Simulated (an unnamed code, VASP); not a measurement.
**One calculation of YN, two programs**

```
Y N
1.0
     0.00000    2.64799    2.64799
     2.64799    0.00000    2.64799
     2.64799    2.64799    0.00000
Y N
1 1
Direct
  0.60200 0.17000 0.90900
  0.35200 0.92000 0.65900
```

Alike in both runs: task single point; functional PBE; k mesh 6 × 6 × 6; occupations gaussian, width 0.1 eV; no spin polarisation.

|  | VASP | unnamed code |
| --- | --- | --- |
| version | VASP 6.6.1 | unnamed code |
| potentials or method | VASP PAW PBE potentials, release 64 (Y_sv, N), cutoff 600 eV | scalar-relativistic, plane waves, PAW |
| valence electrons in the cell | 16 | 16 |

```tsv
	VASP	unnamed code	unnamed code less VASP
gap on the k mesh at the Fermi level (eV)	2.03	2.04	+0.014
least direct gap on the mesh (eV)	2.23	2.23	+0.003
pressure (GPa)	-1.3	-1.1	+0.23
```

With one functional, cell and mesh, what is left measures potentials, basis and numerics.

Time and hardware:

|  | VASP | unnamed code |
| --- | --- | --- |
| wall time | not given | 1.3 s |
| run on | 1 core | 1 thread |
| processor | Intel Xeon 6975P-C | not recorded |
| launch command | `mpirun -np 1 vasp_std > vasp.out` | `dft run input.yaml --threads 1 --pin off --max-ram 1331MiB --backend cpu --events-out ev --progress --plain --runs-dir out` |

Each time is that of a single run on a host shared with other jobs, which can slow it. A time includes anything else that the run computed. The unnamed code was a development build.
